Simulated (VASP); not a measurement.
# ScGa3 (Pm-3m) in VASP: relaxation of volume and atoms at fixed shape with LDA

Aim: the relaxation of volume and atoms at fixed shape of ScGa3 with LDA.

Program: VASP 6.6.1. These are calculated values, not measurements. Logs are shortened: lines on timing, memory, paths and dates and some standing lists are left out, and cuts for length are marked.

## Step 1: The cell of the first run

Symmetry: Pm-3m, No. 221, cubic system. The conventional cell has a = 4.095 Å, b = 4.095 Å, c = 4.095 Å, α = 90.00°, β = 90.00°, γ = 90.00°. Sc (site symmetry m-3m) has 12 Ga at 2.90 Å within 3.8 Å. Ga (site symmetry 4/mmm) has 4 Sc at 2.90 Å and 8 Ga at 2.90 Å within 3.8 Å.

## Step 2: Relaxation of volume and atoms at fixed shape, LDA

INCAR reads:

```
  PREC = Accurate
  ENCUT = 500
  EDIFF = 1E-7
  ISMEAR = 0
  SIGMA = 0.05
  LREAL = False
  LASPH = True
  NELM = 120
  ALGO = Normal
  ISIF = 8
  LWAVE = False
  LCHARG = False
  IBRION = 2
  NSW = 80
  EDIFFG = -0.01
  GGA_COMPAT = False
  NELMIN = 4
```

KPOINTS reads:

```
Automatic mesh
0
Gamma
  6 6 6
```

POSCAR reads:

```
ScGa3
1.0
    4.0950000000      0.0000000000      0.0000000000
    0.0000000000      4.0950000000      0.0000000000
    0.0000000000      0.0000000000      4.0950000000
Sc Ga
1 3
Direct
    0.0000000000      0.0000000000      0.0000000000
    0.0000000000      0.5000000000      0.5000000000
    0.5000000000      0.0000000000      0.5000000000
    0.5000000000      0.5000000000      0.0000000000
```

Potentials or basis: VASP PAW LDA potentials, release 64 (Sc_sv, Ga_d).

The run is started by

```bash
cat potpaw_LDA.64/Sc_sv/POTCAR potpaw_LDA.64/Ga_d/POTCAR > POTCAR
mpirun -np 1 vasp_std > vasp.out
```

OUTCAR:

```text
PREC = Accurate
   ENCUT = 500
   EDIFF = 1E-7
   ISMEAR = 0
   LREAL = False
   LASPH = True
   NELM = 120
   ISIF = 8
   IBRION = 2
   NSW = 80
   EDIFFG = -0.01
   NELMIN = 4

 ion  position               nearest neighbor table
   1  0.000  0.000  0.000-   2 2.90   3 2.90   4 2.90   2 2.90   3 2.90   2 2.90   4 2.90   2 2.90
                             3 2.90   4 2.90   3 2.90   4 2.90
   2  0.000  0.500  0.500-   1 2.90   3 2.90   4 2.90   1 2.90   4 2.90   1 2.90   3 2.90   1 2.90
                             3 2.90   4 2.90   4 2.90   3 2.90
   3  0.500  0.000  0.500-   1 2.90   2 2.90   4 2.90   1 2.90   4 2.90   2 2.90   4 2.90   4 2.90
                             1 2.90   2 2.90   1 2.90   2 2.90
   4  0.500  0.500  0.000-   1 2.90   2 2.90   3 2.90   2 2.90   3 2.90   1 2.90   3 2.90   3 2.90
                             1 2.90   2 2.90   2 2.90   1 2.90

  LATTYP: Found a simple cubic cell.
 ALAT       =     4.0950000000

  Lattice vectors:

 A1 = (   4.0950000000,   0.0000000000,   0.0000000000)
 A2 = (   0.0000000000,   4.0950000000,   0.0000000000)
 A3 = (   0.0000000000,   0.0000000000,   4.0950000000)

Analysis of symmetry for initial positions (statically):
=====================================================================
 Subroutine PRICEL returns:
 Original cell was already a primitive cell.

 Routine SETGRP: Setting up the symmetry group for a
 simple cubic supercell.

 Subroutine GETGRP returns: Found 48 space group operations
 (whereof 48 operations were pure point group operations)
 out of a pool of 48 trial point group operations.

The static configuration has the point symmetry O_h .

Analysis of symmetry for dynamics (positions and initial velocities):
=====================================================================
 Subroutine PRICEL returns:
 Original cell was already a primitive cell.

 Routine SETGRP: Setting up the symmetry group for a
 simple cubic supercell.

 Subroutine GETGRP returns: Found 48 space group operations
 (whereof 48 operations were pure point group operations)
 out of a pool of 48 trial point group operations.

The dynamic configuration has the point symmetry O_h .

 Subroutine INISYM returns: Found 48 space group operations
 (whereof 48 operations are pure point group operations),
 and found     1 'primitive' translations

----------------------------------------------------------------------------------------

                                     Primitive cell

  volume of cell :      68.6692

  direct lattice vectors                    reciprocal lattice vectors
     4.095000000  0.000000000  0.000000000     0.244200244  0.000000000  0.000000000
     0.000000000  4.095000000  0.000000000     0.000000000  0.244200244  0.000000000
     0.000000000  0.000000000  4.095000000     0.000000000  0.000000000  0.244200244

  length of vectors
     4.095000000  4.095000000  4.095000000     0.244200244  0.244200244  0.244200244

  position of ions in fractional coordinates (direct lattice)
     0.000000000  0.000000000  0.000000000
     0.000000000  0.500000000  0.500000000
     0.500000000  0.000000000  0.500000000
     0.500000000  0.500000000  0.000000000

  ion indices of the primitive-cell ions
   primitive index   ion index
                 1           1
                 2           2
                 3           3
                 4           4

----------------------------------------------------------------------------------------

 KPOINTS: Automatic mesh

Automatic generation of k-mesh.
 Grid dimensions read from file:
 generate k-points for:    6    6    6

 Generating k-lattice:

  Cartesian coordinates                     Fractional coordinates (reciprocal lattice)
     0.040700041  0.000000000  0.000000000     0.166666667  0.000000000  0.000000000
     0.000000000  0.040700041  0.000000000     0.000000000  0.166666667  0.000000000
     0.000000000  0.000000000  0.040700041     0.000000000  0.000000000  0.166666667

  Length of vectors
     0.040700041  0.040700041  0.040700041

  Shift w.r.t. Gamma in fractional coordinates (k-lattice)
     0.000000000  0.000000000  0.000000000

 Subroutine IBZKPT returns following result:
 ===========================================

 Found     20 irreducible k-points:

 Following reciprocal coordinates:
            Coordinates               Weight
  0.000000  0.000000  0.000000      1.000000
  0.166667  0.000000  0.000000      6.000000
  0.333333  0.000000  0.000000      6.000000
  0.500000  0.000000  0.000000      3.000000
  0.166667  0.166667  0.000000     12.000000
  0.333333  0.166667  0.000000     24.000000
[... 12 lines left out ...]
  0.500000  0.500000  0.333333      6.000000
  0.500000  0.500000  0.500000      1.000000
   k-points           NKPTS =     20   k-points in BZ     NKDIM =     20   number of bands    NBANDS=     30
   number of dos      NEDOS =    301   number of ions     NIONS =      4
   total plane-waves  NPLWV =  27000
   dimension x,y,z NGX =    30 NGY =   30 NGZ =   30
   dimension x,y,z NGXF=    60 NGYF=   60 NGZF=   60
   ions per type =               1   3
   NGX,Y,Z   is equivalent  to a cutoff of  12.18, 12.18, 12.18 a.u.
   NGXF,Y,Z  is equivalent  to a cutoff of  24.36, 24.36, 24.36 a.u.
 SYSTEM =  unknown system
   PREC   = accura    normal or accurate (medium, high low for compatibility)
   ISTART =      0    job   : 0-new  1-cont  2-samecut
   ICHARG =      2    charge: 1-file 2-atom 10-const
   ISPIN  =      1    spin polarized calculation?
   LNONCOLLINEAR =      F non collinear calculations
   LSORBIT =      F    spin-orbit coupling
   LASPH  =      T    aspherical Exc in radial PAW
   ENCUT  =  500.0 eV  36.75 Ry    6.06 a.u.   7.47  7.47  7.47*2*pi/ulx,y,z
   NELM   =    120;   NELMIN=  4; NELMDL= -5     # of ELM steps
   EDIFF  = 0.1E-06   stopping-criterion for ELM
   LREAL  =      F    real-space projection
   EDIFFG = -.1E-01   stopping-criterion for IOM
   NSW    =     80    number of steps for IOM
   IBRION =      2    ionic relax: 0-MD 1-quasi-New 2-CG
   NFREE  =      1    steps in history (QN), initial steepest desc. (CG)
   ISIF   =      8    stress and relaxation
   ISYM   =      2    0-nonsym 1-usesym 2-fastsym
   POTIM  = 0.5000    time-step for ionic-motion
   TEBEG  =    0.0;   TEEND  =   0.0 temperature during run
   PSTRESS=    0.0 pullay stress
   NELECT =      50.0000    total number of electrons
   NUPDOWN=      -1.0000    fix difference up-down
   EMIN   =  10.00;   EMAX   =-10.00  energy-range for DOS
   EFERMI =   0.00;   METHOD = LEGACY
   ISMEAR =     0;   SIGMA  =   0.05  broadening in eV -4-tet -1-fermi 0-gaus
   EFERMI_NEDOS =   21; number of points for ismear=-14 and -15
   IALGO  =     38    algorithm
   IMIX   =      4    mixing-type and parameters
     AMIX     =   0.40;   BMIX     =  1.00
     AMIX_MAG =   1.60;   BMIX_MAG =  1.00
  volume/ion in A,a.u.               =      17.17       115.85
  Fermi-wavevector in a.u.,A,eV,Ry     =   1.472802  2.783192 29.513005  2.169145
  Thomas-Fermi vector in A             =   2.587772
   LORBIT       =      0    0 simple, 1 ext, 2 COOP (PROOUT), +10 PAW based schemes
   GGA     = CA    functional components
   LHFCALC =     F    Hartree Fock is set to
   AEXX    =    0.0000 exact exchange contribution
   IVDW    =     0    specifies the selected vdW correction
   LEPSILON=     F    determine dielectric tensor
   LRPA    =     F    only Hartree local field effects (RPA)
 conjugate gradient relaxation of ions
 non-spin polarized calculation
 Gauss-broadening in eV      SIGMA  =   0.05
  energy-cutoff  :      500.00
  volume of cell :       68.67
 maximum number of plane-waves:      1775
 NGX is ok and might be reduce to    30

--------------------------------------- Ionic step        1  -------------------------------------------

 number of electron      50.0000070 magnetization

 Free energy of the ion-electron system (eV)
  ---------------------------------------------------
  ext. energy  EPLUGINS =         0.00000000
  ---------------------------------------------------
  free energy    TOTEN  =       -19.78322014 eV

  energy without entropy =      -19.78197178  energy(sigma->0) =      -19.78259596

------------------------ aborting loop because EDIFF is reached ----------------------------------------

  FORCE on cell =-STRESS in cart. coord.  units (eV):
  Direction    XX          YY          ZZ          XY          YZ          ZX
  --------------------------------------------------------------------------------------
  -------------------------------------------------------------------------------------
  Total       -2.2845064     -2.2845064     -2.2845064     -0.0000000     -0.0000000      0.0000000
  in kB      -53.3017234    -53.3017234    -53.3017234     -0.0000000     -0.0000000      0.0000000
  external PRESSURE =     -53.3017234 kB  Pullay stress =       0.0000000 kB

 VOLUME and BASIS-vectors are now :
 -----------------------------------------------------------------------------
  energy-cutoff  :      500.00
  volume of cell :       68.67
      direct lattice vectors                 reciprocal lattice vectors
     4.095000000  0.000000000  0.000000000     0.244200244  0.000000000  0.000000000
     0.000000000  4.095000000  0.000000000     0.000000000  0.244200244  0.000000000
     0.000000000  0.000000000  4.095000000     0.000000000  0.000000000  0.244200244
[... 39 lines left out ...]
 POSITION                                       TOTAL-FORCE (eV/Angst)
 -----------------------------------------------------------------------------------
      0.00000      0.00000      0.00000         0.000000      0.000000      0.000000
      0.00000      1.99109      1.99109         0.000000      0.000000      0.000000
      1.99109      0.00000      1.99109         0.000000      0.000000      0.000000
      1.99109      1.99109      0.00000         0.000000      0.000000      0.000000
 -----------------------------------------------------------------------------------
    total drift:                                0.000000      0.000000     -0.000000

  FREE ENERGIE OF THE ION-ELECTRON SYSTEM (eV)
  ---------------------------------------------------
  free  energy   TOTEN  =       -19.8530453275 eV

  energy  without entropy=      -19.8513516396  energy(sigma->0) =      -19.85219848

--------------------------------------- Ionic step        3  -------------------------------------------

 number of electron      49.9999998 magnetization

 Free energy of the ion-electron system (eV)
  ---------------------------------------------------
  ext. energy  EPLUGINS =         0.00000000
  ---------------------------------------------------
  free energy    TOTEN  =       -19.85910987 eV

  energy without entropy =      -19.85735474  energy(sigma->0) =      -19.85823231

 E-fermi :   6.7705     XC(G=0): -12.1490

 val. band max:        6.7317635876   @ k =   0.3333   0.3333   0.0000
 cond. band min:       7.0257417588   @ k =   0.5000   0.3333   0.1667
 fundamental gap:      0.2939781711
 Fermi energy:         6.7705073019

 k-point     1 :       0.0000    0.0000    0.0000
  band No.  band energies     occupation
      1     -41.6966      2.00000
      2     -20.7417      2.00000
      3     -20.7417      2.00000
      4     -20.7417      2.00000
      5      -8.5299      2.00000
      6      -8.4948      2.00000
[... 671 lines left out ...]
 POSITION                                       TOTAL-FORCE (eV/Angst)
 -----------------------------------------------------------------------------------
      0.00000      0.00000      0.00000         0.000000      0.000000      0.000000
      0.00000      2.00312      2.00312         0.000000      0.000000      0.000000
      2.00312      0.00000      2.00312         0.000000      0.000000      0.000000
      2.00312      2.00312      0.00000         0.000000      0.000000      0.000000
 -----------------------------------------------------------------------------------
    total drift:                                0.000000      0.000000     -0.000000

  FREE ENERGIE OF THE ION-ELECTRON SYSTEM (eV)
  ---------------------------------------------------
  free  energy   TOTEN  =       -19.8591098668 eV

  energy  without entropy=      -19.8573547434  energy(sigma->0) =      -19.85823231

 reached required accuracy - stopping structural energy minimisation
```

Wall time 53 s (1 thread of Intel Xeon 8481C, shared host); peak memory 0.17 GiB.

Results:

```
Free energy                           : -19.8591 eV
Relaxed volume                        : 16.08 Å³/atom
Relaxed cell                          : a = 4.006 Å, b = 4.006 Å, c = 4.006 Å, α = 90.00°, β = 90.00°, γ = 90.00°
Space group after relaxing (to 0.1 Å) : Pm-3m (No. 221)
Energy gained by relaxing             : 19.0 meV/atom
Ionic steps                           : 3
Pressure after relaxing               : 0.0 GPa
Band gap on the k mesh                : zero (bands 25 and 26 overlap by 3.64 eV)
```

The path:
```tsv
step	energy change (eV)	largest force (eV/Å)	pressure (GPa)	volume (Å³)
1	0.0000	0.0000	-5.33	68.67
2	-0.0698	0.0000	1.68	63.15
3	-0.0759	0.0000	0.00	64.30
```

Final structure:
```cif
data_structure
_symmetry_space_group_name_H-M 'P 1'
_symmetry_Int_Tables_number 1
_cell_length_a 4.0062
_cell_length_b 4.0062
_cell_length_c 4.0062
_cell_angle_alpha 90.000
_cell_angle_beta 90.000
_cell_angle_gamma 90.000
_cell_volume 64.30
loop_
_atom_site_label
_atom_site_type_symbol
_atom_site_fract_x
_atom_site_fract_y
_atom_site_fract_z
_atom_site_occupancy
Sc1 Sc 0.00000 0.00000 0.00000 1
Ga1 Ga 0.00000 0.50000 0.50000 1
Ga2 Ga 0.50000 0.00000 0.50000 1
Ga3 Ga 0.50000 0.50000 0.00000 1
```

LDA usually gives volumes a few per cent too small. Zero-point motion and thermal expansion aren't in these numbers.

The gap in the log of VASP goes by the Fermi energy; the results here count the filled bands.